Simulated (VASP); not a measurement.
# C in VASP: notebook

The runs below take C through single point, with r2SCAN0, r2SCANh, PBE-based screened hybrid with 25 % exact exchange.

Program: VASP 6.6.1. These are calculated values, not measurements. Logs are shortened: lines on timing, memory, paths and dates and some standing lists are left out, and cuts for length are marked.

### Step 1. The cell of the first run

The cell holds a slab with vacuum, 4 atoms: a = 2.456 Å, b = 2.456 Å, c = 24.134 Å, α = 90.00°, β = 90.00°, γ = 120.00°.

### Step 2. Single point, r2SCAN0

POSCAR

```
C
1.0
    2.4562275060      0.0000000000      0.0000000000
   -1.2281137530      2.1271554177      0.0000000000
    0.0000000000      0.0000000000     24.1339601687
C
4
Direct
    0.6666666667      0.3333333333      0.5704754400
    0.3333333333      0.6666666667      0.4295245600
    0.0000000000      0.0000000000      0.4295312300
    0.0000000000      0.0000000000      0.5704687700
```

INCAR.step1

```
SYSTEM = C
PREC     = Accurate       ! precision mode
ENCUT    = 520            ! plane-wave cutoff, eV
EDIFF    = 1E-5           ! SCF threshold, eV
ISMEAR   = -1             ! smearing method
SIGMA    = 0.05           ! smearing width, eV
LREAL    = .FALSE.        ! projectors in reciprocal space
LASPH    = .TRUE.         ! aspherical terms in the spheres
NELM     = 100            ! most SCF steps
ALGO     = Normal         ! electronic algorithm
ISIF     = 2              ! what is computed and relaxed
LWAVE    = .TRUE.         ! write WAVECAR
LCHARG   = .FALSE.        ! write CHGCAR
GGA      = PE             ! functional
NBANDS   = 16             ! bands
```

INCAR.step2

```
SYSTEM = C
PREC     = Accurate       ! precision mode
ENCUT    = 520            ! plane-wave cutoff, eV
EDIFF    = 1E-6           ! SCF threshold, eV
ISMEAR   = -1             ! smearing method
SIGMA    = 0.05           ! smearing width, eV
LREAL    = .FALSE.        ! projectors in reciprocal space
LASPH    = .TRUE.         ! aspherical terms in the spheres
NELM     = 100            ! most SCF steps
ALGO     = Normal         ! electronic algorithm
ISIF     = 2              ! what is computed and relaxed
LWAVE    = .FALSE.        ! write WAVECAR
LCHARG   = .FALSE.        ! write CHGCAR
METAGGA  = R2SCAN         ! meta-GGA
LHFCALC  = .TRUE.         ! exact exchange
AEXX     = 0.25           ! exact-exchange fraction
LMIXTAU  = .TRUE.       
PRECFOCK = Normal       
ISTART   = 1            
NBANDS   = 16             ! bands
```

KPOINTS

```
Automatic mesh
0
G
  6 6 1
  0 0 0
```

Potentials or basis: VASP PAW PBE potentials, release 64 (C).

Launch:

```console
cat potpaw_PBE.64/C/POTCAR > POTCAR
cp INCAR.step1 INCAR
mpirun -np 1 vasp_std > vasp.out
cp INCAR.step2 INCAR
mpirun -np 1 vasp_std > vasp.out
```

OUTCAR:

```text
SYSTEM = C
   PREC = Accurate
   ENCUT = 520
   EDIFF = 1E-6
   ISMEAR = -1
   LREAL = .FALSE.
   LASPH = .TRUE.
   NELM = 100
   ISIF = 2
   METAGGA = R2SCAN
   LHFCALC = .TRUE.
   AEXX = 0.25
   PRECFOCK = Normal
   ISTART = 1

 ion  position               nearest neighbor table
   1  0.667  0.333  0.570-   4 1.42   4 1.42   4 1.42
   2  0.333  0.667  0.430-   3 1.42   3 1.42   3 1.42
   3  0.000  0.000  0.430-   2 1.42   2 1.42   2 1.42
   4  0.000  0.000  0.570-   1 1.42   1 1.42   1 1.42

  LATTYP: Found a hexagonal cell.
 ALAT       =     2.4562275060
 C/A-ratio  =     9.8256208392

  Lattice vectors:

 A1 = (   2.4562275060,   0.0000000000,   0.0000000000)
 A2 = (  -1.2281137530,   2.1271554177,   0.0000000000)
 A3 = (   0.0000000000,   0.0000000000,  24.1339601687)

Analysis of symmetry for initial positions (statically):
=====================================================================
 Subroutine PRICEL returns:
 Original cell was already a primitive cell.

 Routine SETGRP: Setting up the symmetry group for a
 hexagonal supercell.

 Subroutine GETGRP returns: Found 12 space group operations
 (whereof 12 operations were pure point group operations)
 out of a pool of 24 trial point group operations.

The static configuration has the point symmetry D_3d.

Analysis of symmetry for dynamics (positions and initial velocities):
=====================================================================
 Subroutine PRICEL returns:
 Original cell was already a primitive cell.

 Routine SETGRP: Setting up the symmetry group for a
 hexagonal supercell.

 Subroutine GETGRP returns: Found 12 space group operations
 (whereof 12 operations were pure point group operations)
 out of a pool of 24 trial point group operations.

The dynamic configuration has the point symmetry D_3d.

 Subroutine INISYM returns: Found 12 space group operations
 (whereof 12 operations are pure point group operations),
 and found     1 'primitive' translations

----------------------------------------------------------------------------------------

                                     Primitive cell

  volume of cell :     126.0946

  direct lattice vectors                    reciprocal lattice vectors
     2.456227506  0.000000000  0.000000000     0.407128410  0.235055697  0.000000000
    -1.228113753  2.127155418  0.000000000     0.000000000  0.470111395  0.000000000
     0.000000000  0.000000000 24.133960169     0.000000000  0.000000000  0.041435388

  length of vectors
     2.456227506  2.456227506 24.133960169     0.470111395  0.470111395  0.041435388

  position of ions in fractional coordinates (direct lattice)
     0.666666667  0.333333333  0.570475440
     0.333333333  0.666666667  0.429524560
     0.000000000  0.000000000  0.429531230
     0.000000000  0.000000000  0.570468770

  ion indices of the primitive-cell ions
   primitive index   ion index
                 1           1
                 2           2
                 3           3
                 4           4

----------------------------------------------------------------------------------------

 KPOINTS: Automatic mesh

Automatic generation of k-mesh.
 Grid dimensions read from file:
 generate k-points for:    6    6    1

 Generating k-lattice:

  Cartesian coordinates                     Fractional coordinates (reciprocal lattice)
     0.067854735  0.039175950  0.000000000     0.166666667  0.000000000  0.000000000
     0.000000000  0.078351899  0.000000000     0.000000000  0.166666667  0.000000000
     0.000000000  0.000000000  0.041435388     0.000000000  0.000000000  1.000000000

  Length of vectors
     0.078351899  0.078351899  0.041435388

  Shift w.r.t. Gamma in fractional coordinates (k-lattice)
     0.000000000  0.000000000  0.000000000

 Subroutine IBZKPT returns following result:
 ===========================================

 Found      7 irreducible k-points:

 Following reciprocal coordinates:
            Coordinates               Weight
  0.000000  0.000000  0.000000      1.000000
  0.166667 -0.000000  0.000000      6.000000
  0.333333 -0.000000  0.000000      6.000000
  0.500000 -0.000000  0.000000      3.000000
  0.166667  0.166667  0.000000      6.000000
  0.333333  0.166667  0.000000     12.000000
  0.333333  0.333333  0.000000      2.000000
   k-points           NKPTS =      7   k-points in BZ     NKDIM =     36   number of bands    NBANDS=     16
   number of dos      NEDOS =    301   number of ions     NIONS =      4
   total plane-waves  NPLWV =  58320
   dimension x,y,z NGX =    18 NGY =   18 NGZ =  180
   dimension x,y,z NGXF=    36 NGYF=   36 NGZF=  360
   ions per type =               4
   NGX,Y,Z   is equivalent  to a cutoff of  12.18, 12.18, 12.40 a.u.
   NGXF,Y,Z  is equivalent  to a cutoff of  24.37, 24.37, 24.80 a.u.
 SYSTEM =  C
   PREC   = accura    normal or accurate (medium, high low for compatibility)
   ISTART =      1    job   : 0-new  1-cont  2-samecut
   ICHARG =      0    charge: 1-file 2-atom 10-const
   ISPIN  =      1    spin polarized calculation?
   LNONCOLLINEAR =      F non collinear calculations
   LSORBIT =      F    spin-orbit coupling
   LASPH  =      T    aspherical Exc in radial PAW
   ENCUT  =  520.0 eV  38.22 Ry    6.18 a.u.   4.57  4.57 44.87*2*pi/ulx,y,z
   NELM   =    100;   NELMIN=  2; NELMDL=  0     # of ELM steps
   EDIFF  = 0.1E-05   stopping-criterion for ELM
   LREAL  =      F    real-space projection
   EDIFFG = 0.1E-04   stopping-criterion for IOM
   NSW    =      0    number of steps for IOM
   IBRION =     -1    ionic relax: 0-MD 1-quasi-New 2-CG
   NFREE  =      0    steps in history (QN), initial steepest desc. (CG)
   ISIF   =      2    stress and relaxation
   ISYM   =      3    0-nonsym 1-usesym 2-fastsym
   POTIM  = 0.5000    time-step for ionic-motion
   TEBEG  =    0.0;   TEEND  =   0.0 temperature during run
   PSTRESS=    0.0 pullay stress
   NELECT =      16.0000    total number of electrons
   NUPDOWN=      -1.0000    fix difference up-down
   EMIN   =  10.00;   EMAX   =-10.00  energy-range for DOS
   EFERMI =   0.00;   METHOD = LEGACY
   ISMEAR =    -1;   SIGMA  =   0.05  broadening in eV -4-tet -1-fermi 0-gaus
   EFERMI_NEDOS =   21; number of points for ismear=-14 and -15
   IALGO  =     38    algorithm
   IMIX   =      1    mixing-type and parameters
     AMIX     =   0.40;   BMIX     =  1.00
     AMIX_MAG =   1.60;   BMIX_MAG =  1.00
  volume/ion in A,a.u.               =      31.52       212.73
  Fermi-wavevector in a.u.,A,eV,Ry     =   0.822652  1.554586  9.207823  0.676756
  Thomas-Fermi vector in A             =   1.934024
   LORBIT       =      0    0 simple, 1 ext, 2 COOP (PROOUT), +10 PAW based schemes
   METAGGA = R2SCAN    functional components
   LHFCALC =     T    Hartree Fock is set to
   PRECFOCK=normal    Normal, Fast or Accurate (Low or Medium for compatibility)
   ENCUT4O =  -1.0   cutoff for four orbital integrals eV
   NKREDX  =     1    reduce k-point grid by
   NKREDY  =     1    reduce k-point grid by
   NKREDZ  =     1    reduce k-point grid by
   AEXX    =    0.2500 exact exchange contribution
   HFSCREEN=    0.0000 screening length (either q_TF or 0.3 A-1)
   HFSCREENC=   0.0000 screening length for correlation (either q_TF or 0.3 A-1)
   ENCUTFOCK=  -1.0 apply spherical cutoff to Coloumb kernel
   IVDW    =     0    specifies the selected vdW correction
   LEPSILON=     F    determine dielectric tensor
   LRPA    =     F    only Hartree local field effects (RPA)
 non-spin polarized calculation
  energy-cutoff  :      520.00
  volume of cell :      126.09
 maximum number of plane-waves:      3452
  NGX = 14; NGY = 14; NGZ =140

 number of electron      15.9999996 magnetization

 Free energy of the ion-electron system (eV)
  ---------------------------------------------------
  ext. energy  EPLUGINS =         0.00000000
  ---------------------------------------------------
  free energy    TOTEN  =       -46.44756515 eV

  energy without entropy =      -46.44755071  energy(sigma->0) =      -46.44755793

 E-fermi :  -1.8513     XC(G=0):  -2.6094

 val. band max:       -2.2989484549   @ k =   0.3333   0.3333   0.0000
 cond. band min:      -1.4038436352   @ k =   0.3333   0.3333   0.0000
 fundamental gap:      0.8951048198
 Fermi energy:        -1.8512888079

 k-point     1 :       0.0000    0.0000    0.0000
  band No.  band energies     occupation
      1     -25.2590      2.00000
      2     -25.1155      2.00000
      3     -11.9841      2.00000
      4     -10.9568      2.00000
      5      -6.3505      2.00000
      6      -6.3496      2.00000
[... 8 lines left out ...]
     15       5.5881      0.00000
     16       7.4611      0.00000

 k-point     2 :       0.1667   -0.0000    0.0000
  band No.  band energies     occupation
      1     -24.5141      2.00000
      2     -24.3762      2.00000
      3     -11.0634      2.00000
      4     -10.0586      2.00000
      5      -8.9759      2.00000
      6      -8.9446      2.00000
[... 8 lines left out ...]
     15       6.4560      0.00000
     16       7.9870      0.00000

 k-point     3 :       0.3333   -0.0000    0.0000
  band No.  band energies     occupation
      1     -22.3161      2.00000
      2     -22.1947      2.00000
      3     -13.9188      2.00000
      4     -13.8540      2.00000
      5      -9.4744      2.00000
      6      -9.4488      2.00000
[... 8 lines left out ...]
     15       7.3065      0.00000
     16       7.3996      0.00000

 k-point     4 :       0.5000   -0.0000    0.0000
  band No.  band energies     occupation
      1     -19.3271      2.00000
      2     -19.2722      2.00000
      3     -17.9529      2.00000
      4     -17.9128      2.00000
      5     -10.1986      2.00000
      6     -10.1716      2.00000
[... 8 lines left out ...]
     15      10.7356      0.00000
     16      10.7642      0.00000

 k-point     5 :       0.1667    0.1667    0.0000
  band No.  band energies     occupation
      1     -23.0420      2.00000
      2     -22.9152      2.00000
      3     -11.7899      2.00000
      4     -11.7627      2.00000
      5     -10.1609      2.00000
      6     -10.1418      2.00000
[... 8 lines left out ...]
     15       6.7328      0.00000
     16       8.1765      0.00000

 k-point     6 :       0.3333    0.1667    0.0000
  band No.  band energies     occupation
      1     -20.2152      2.00000
      2     -20.1112      2.00000
      3     -15.9543      2.00000
      4     -15.8839      2.00000
      5     -12.0398      2.00000
      6     -11.9965      2.00000
[... 8 lines left out ...]
     15       9.9305      0.00000
     16      10.0050      0.00000

 k-point     7 :       0.3333    0.3333    0.0000
  band No.  band energies     occupation
      1     -17.3976      2.00000
      2     -17.3556      2.00000
      3     -17.3420      2.00000
      4     -17.3044      2.00000
      5     -14.7838      2.00000
      6     -14.7827      2.00000
[... 8 lines left out ...]
     15      12.5389      0.00000
     16      13.3067      0.00000

------------------------ aborting loop because EDIFF is reached ----------------------------------------

  FORCE on cell =-STRESS in cart. coord.  units (eV):
  Direction    XX          YY          ZZ          XY          YZ          ZX
  --------------------------------------------------------------------------------------
  -------------------------------------------------------------------------------------
  Total       -1.1345326     -1.1345326     -0.1030822      0.0000000      0.0000000      0.0000000
  in kB      -14.4155486    -14.4155486     -1.3097791      0.0000000      0.0000000      0.0000000
  external PRESSURE =     -10.0469587 kB  Pullay stress =       0.0000000 kB

 VOLUME and BASIS-vectors are now :
 -----------------------------------------------------------------------------
  energy-cutoff  :      520.00
  volume of cell :      126.09
      direct lattice vectors                 reciprocal lattice vectors
     2.456227506  0.000000000  0.000000000     0.407128410  0.235055697  0.000000000
    -1.228113753  2.127155418  0.000000000     0.000000000  0.470111395  0.000000000
     0.000000000  0.000000000 24.133960169     0.000000000  0.000000000  0.041435388

 POSITION                                       TOTAL-FORCE (eV/Angst)
 -----------------------------------------------------------------------------------
      1.22811      0.70905     13.76783        -0.000000     -0.000000      0.029529
     -0.00000      1.41810     10.36613         0.000000      0.000000     -0.029529
      0.00000      0.00000     10.36629         0.000000     -0.000000      0.045961
      0.00000      0.00000     13.76767        -0.000000      0.000000     -0.045961
 -----------------------------------------------------------------------------------
    total drift:                               -0.000000     -0.000000      0.000000

  FREE ENERGIE OF THE ION-ELECTRON SYSTEM (eV)
  ---------------------------------------------------
  free  energy   TOTEN  =       -46.4475651538 eV

  energy  without entropy=      -46.4475507073  energy(sigma->0) =      -46.44755793
```

Wall time 43 min (1 thread of AMD EPYC 7R43 (Zen 3), shared host); peak memory 0.21 GiB.

Results:

| Quantity | Value |
| --- | --- |
| Free energy | -46.4476 eV |
| Largest force | 0.046 eV/Å |

Forces in eV/Å, atoms in the order of the input:
```
C    0.000  0.000  0.030
C    0.000  0.000 -0.030
C    0.000  0.000  0.046
C    0.000  0.000 -0.046
```

Caveat: the k points lie up to 0.49 Å⁻¹ apart; there is no dipole correction, which matters where the two faces differ; the PAW data sets were made with another functional, which shifts forces and pressure a little.

(Part 1 of 2 ends here.)
